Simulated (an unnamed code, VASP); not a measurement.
# One calculation of HgPd, two programs

```
Hg Pd
1.0
     3.01982    0.00000    0.00000
     0.00000    3.01982    0.00000
     0.00000    0.00000    3.67965
Hg Pd
1 1
Direct
  0.00000 0.00000 0.00000
  0.50000 0.50000 0.50000
```

Change from the starting cell: volume scaled by 0.99, crystal datasets.

Alike in both runs: task electric field gradients; functional PBEsol; k mesh 11 × 11 × 9; occupations fermi-dirac, width 0.05 eV; no spin polarisation.

|  | VASP | unnamed code |
| --- | --- | --- |
| version | VASP 6.6.1 | unnamed code |
| potentials or method | VASP PAW PBE potentials, release 64 (Hg, Pd), cutoff 520 eV | all-electron PAW with datasets made for the crystal, scalar-relativistic |

```tsv
	VASP	unnamed code	unnamed code less VASP
pressure (GPa)	2.6	1.6	-1.09
traceless stress, the component that is largest in VASP (GPa)	0.56	0.49	-0.068
size of Vzz on the site where it differs most (V/Å²)	82.9	93.9	+10.95
```

VASP's potentials were made for PBE, not for PBEsol. The unnamed code ran all-electron here, and VASP with PAW potentials.

Neither program's run includes spin-orbit coupling.

Time and hardware:

- unnamed code: 11 s of wall time on 1 thread of an Intel Xeon Platinum 8488C (Sapphire Rapids), started by `dft run input.yaml --threads 1 --pin off --max-ram 3072MiB --backend cpu --events-out ev --progress --plain --runs-dir out`.

Each time is that of a single run on a shared host, so it is rough. A time includes anything else that the run computed. The unnamed code was a development build.
